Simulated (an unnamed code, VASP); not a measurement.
## Two plane-wave programs on Hf

File INCAR:

```
ALGO     = Normal         # electronic algorithm
EDIFF    = 1E-6           # SCF threshold, eV
EDIFFG   = -0.04          # ionic threshold
ENCUT    = 600            # plane-wave cutoff, eV
GGA      = PS             # functional
IBRION   = 2              # ionic algorithm
ISIF     = 3              # what is computed and relaxed
ISMEAR   = 0              # smearing method
LASPH    = T              # aspherical terms in the spheres
LCHARG   = F              # write CHGCAR
LREAL    = F              # projectors in reciprocal space
LWAVE    = F              # write WAVECAR
NELM     = 80             # most SCF steps
NSW      = 90             # ionic steps
PREC     = Accurate       # precision mode
SIGMA    = 0.1            # smearing width, eV
```

Contents of KPOINTS:

```
k-points
0
Gamma
  6 6 6
```

File POSCAR:

```
Hf
1.0
    0.0000000000      2.9408856234      2.9408856234
    2.9408856234      0.0000000000      2.9408856234
    2.9408856234      2.9408856234      0.0000000000
Hf
2
Direct
    0.5000000000      0.5000000000      0.5000000000
    0.7500000000      0.7500000000      0.7500000000
```

Input for the unnamed code:

```yaml
crystal:
  lattice:
    - [0.0, 2.9408856234, 2.9408856234]
    - [2.9408856234, 0.0, 2.9408856234]
    - [2.9408856234, 2.9408856234, 0.0]
  atoms:
    - { symbol: Hf, position: [0.5, 0.5, 0.5] }
    - { symbol: Hf, position: [0.75, 0.75, 0.75] }
basis:
  ecutwfc: 420
kpoints:
  mp_grid: { grid: [6, 6, 6] }
hamiltonian:
  xc: pbesol
scf:
  occupations: { method: gaussian, width: 0.1 }
  lower_state_search: "off"
output:
  forces: true
  stress: true
  eigenvalues: true
relax:
  adjacent_minimum: "off"
  f_tol: 0.04
  max_steps: 70
  cell: { stress_tol: 0.4 }
```

Alike in both runs: task relaxation of cell and atoms; functional PBEsol; k mesh 6 × 6 × 6; occupations gaussian, width 0.1 eV; no spin polarisation.

|  | VASP | unnamed code |
| --- | --- | --- |
| version | VASP 6.6.1 | unnamed code |
| potentials or method | VASP PAW PBE potentials, release 64 (Hf_pv), cutoff 600 eV | scalar-relativistic, plane waves, PAW |
| valence electrons in the cell | 20 | 52 |

VASP gave:

* gap on the k mesh at the Fermi level, each at its own relaxed structure (eV): none
* relaxed volume (Å³/atom): 32.72
* relaxed cell length with the largest relative difference (Å): 4.523

Question: What did the unnamed code give for the same quantities?

Answer: gap on the k mesh at the Fermi level, each at its own relaxed structure (eV): none; relaxed volume (Å³/atom): 33.01; relaxed cell length with the largest relative difference (Å): 4.536.

VASP's potentials were made for PBE, not for PBEsol. A gap of «none» marks a metal or a gap that the smearing closes. VASP's potentials hold 20 valence electrons a cell and the unnamed code's 52, so a difference there can come from the potentials and not from the codes.

Neither program's run includes spin-orbit coupling. Noted on VASP's run: the volume moved by over 15 %.
